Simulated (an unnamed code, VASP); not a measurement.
## InGaN2: VASP beside the unnamed code

```xyz
4
Lattice="1.7644 1.0187 5.7320 -1.7644 1.0187 5.7320 0.0000 -2.0373 5.7320" Properties=species:S:1:pos:R:3 pbc="T T T"
In    0.0000    0.0000    8.5981
Ga    0.0000    0.0000    0.0000
N     0.0000    0.0000   15.4284
N     0.0000    0.0000    1.7677
```

Alike in both runs: functional PBE; k mesh 6 × 6 × 6; occupations gaussian, width 0.1 eV; collinear spin.

The unnamed code relaxed the structure, and its values are those at the end. VASP's run is a single point on that final structure, the one shown.

```csv
,VASP,unnamed code
version,VASP 6.6.1,unnamed code
potentials or method,"VASP PAW PBE potentials, release 64 (In_d, Ga_d, N)","scalar-relativistic, plane waves, PAW"
plane-wave cutoff (eV),600,420
valence electrons in the cell,36,36
```

|  | VASP | unnamed code | unnamed code less VASP |
| --- | --- | --- | --- |
| gap on the k mesh at the Fermi level (eV) | none | none | - |
| pressure (GPa) | -0.1 | 0.0 | +0.16 |
| rms of the force components (eV/Å) | 0.017 | 0.002 | -0.0148 |
| net moment per atom (μB) | 0.00 | 0.00 | 0.000 |

A gap of «none» marks a metal or a gap that the smearing closes. The unnamed code's warnings: seeded moment not kept.

How long it took:

|  | VASP | unnamed code |
| --- | --- | --- |
| wall time | not given | 8.6 min |
| run on | 1 core | 1 thread |
| processor | Intel Xeon 8259CL | Intel Xeon at 2.5 GHz (Skylake/Cascade Lake) |
| launch command | `mpirun -np 1 vasp_std > vasp.out` | `dft run input.yaml --threads 1 --pin off --max-ram 2560MiB --backend cpu --events-out ev --progress --plain --runs-dir out` |

Each run was timed once on a shared host, so it is rough. The unnamed code's time covers its whole relaxation, of 22 steps. The unnamed code was a development build. These times show the scale of the cost.
